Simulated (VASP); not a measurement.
InP: single point with PBEsol

InP:

```
CELL_PARAMETERS angstrom
0.04797 2.97399 2.97399
2.97399 0.04797 2.97399
2.97399 2.97399 0.04797
ATOMIC_POSITIONS crystal
In 0.00129 0.00129 0.00129
P 0.24871 0.24871 0.24871
```

| Property | Result |
| --- | --- |
| Program | VASP 6.6.1 |
| Task | single point |
| Functional | PBEsol |
| Potentials or basis | VASP PAW PBE potentials, release 64 (In_d, P) |
| Cutoff | 500 eV |
| k mesh | 6 × 6 × 6 |
| Occupations | gaussian, width 0.01 eV |
| Spin | no spin polarisation |

The pressure is -0.7 GPa and the band gap on the k mesh is 0.44 eV.

Forces in eV/Å, atoms in the order of the input:
```
In  -0.001 -0.001 -0.001
P    0.001  0.001  0.001
```

Stress tensor (GPa, compression positive):
```
-0.73 -0.71 -0.71
-0.71 -0.73 -0.71
-0.71 -0.71 -0.73
```

Levels at points of the mesh, in eV from the valence-band top:
| k point | band 7 | band 8 | band 9 | band 10 | band 11 | band 12 |
| --- | --- | --- | --- | --- | --- | --- |
| (0.00, 0.00, 0.00) | -0.16 | 0.00 | 0.00 | 0.44 | 3.80 | 4.05 |
| (0.50, 0.00, 0.00) | -5.73 | -1.09 | -0.99 | 1.23 | 4.61 | 4.67 |
| (0.50, 0.50, 0.00) | -5.79 | -2.42 | -2.26 | 1.58 | 2.14 | 8.83 |
| (0.50, 0.50, 0.50) | -5.81 | -0.91 | -0.91 | 1.50 | 4.79 | 4.79 |

It took 43 s on 1 thread of AMD EPYC 7R13, on a shared host, peak memory 0.15 GiB.

Caveat: semilocal functionals underestimate gaps, and a narrow one can read as zero; the PAW data sets were made with another functional, which shifts forces and pressure a little; spin-orbit coupling is left out, which moves the levels of the heavy elements.
